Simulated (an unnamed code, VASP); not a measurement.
# BN in VASP and in the unnamed code

```
CELL_PARAMETERS angstrom
2.49747 0.00000 0.00000
-1.24873 2.16287 0.00000
0.00000 0.00000 4.13258
ATOMIC_POSITIONS crystal
B 0.33333 0.66667 0.99991
B 0.66667 0.33333 0.49991
N 0.33333 0.66667 0.37409
N 0.66667 0.33333 0.87409
```

Alike in both runs: task single point; functional LDA; k mesh 9 × 9 × 6; no spin polarisation.

```csv
,VASP,unnamed code
version,VASP 6.6.1,unnamed code
potentials or method,"VASP PAW LDA potentials, release 64 (B_h, N_h), cutoff 910 eV","scalar-relativistic, plane waves, PAW"
occupations,"gaussian, width 0.01 eV",fixed
valence electrons in the cell,16,16
```

|  | VASP | unnamed code | unnamed code less VASP |
| --- | --- | --- | --- |
| gap on the k mesh at the Fermi level (eV) | 4.84 | 4.86 | +0.015 |
| least direct gap on the mesh (eV) | 8.42 | 8.42 | +0.002 |

LDA's correlation is that of Perdew and Zunger in VASP and of Perdew and Wang (1992) in the unnamed code.

Noted on VASP's run: the cutoff is short for stress, so the pressure is rough.

Run times:

|  | VASP | unnamed code |
| --- | --- | --- |
| wall time | not given | 0.61 s |
| run on | 1 core | 4 threads |
| processor | AMD EPYC 7R13 (Zen 3) | Arm Neoverse V2 |
| launch command | `mpirun -np 1 vasp_std > vasp.out` | `dft run input.yaml --threads 4 --pin off --max-ram 10240MiB --backend cpu --events-out ev --progress --plain --runs-dir out` |

Each run was timed once on a shared host, so it is rough. A run may also have computed things that aren't shown. The unnamed code was a development build. These times show the scale of the cost.
